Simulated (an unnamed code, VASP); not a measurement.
# Rb: VASP beside the unnamed code

```
Rb
1.0
     4.90842    0.00000    0.00000
    -2.45421    4.25081    0.00000
     0.00000    0.00000   16.03088
Rb
4
Direct
  0.00000 0.00000 0.00000
  0.00000 0.00000 0.50000
  0.33333 0.66667 0.25000
  0.66667 0.33333 0.75000
```

Alike in both runs: task single point; functional PBEsol; k mesh 8 × 8 × 3; occupations fermi-dirac, width 0.1 eV; no spin polarisation.

|  | VASP | unnamed code |
| --- | --- | --- |
| version | VASP 6.6.1 | unnamed code |
| potentials or method | VASP PAW PBE potentials, release 64 (Rb_sv) | plane waves (420 eV) with PAW, scalar-relativistic |
| plane-wave cutoff (eV) | 520 | 420 |
| valence electrons in the cell | 36 | 36 |

```tsv
	VASP	unnamed code	unnamed code less VASP
pressure (GPa)	0.1	0.1	0.00
```

VASP's potentials were made for PBE, not for PBEsol, and the unnamed code warns of the same on its side.

Run times:

- unnamed code: 1.9 s of wall time on 2 threads of an Intel Xeon 6975P-C (Granite Rapids).

Each time is that of a single run on a host shared with other jobs, which can slow it. A run may also have computed things that aren't shown. The unnamed code was a development build.
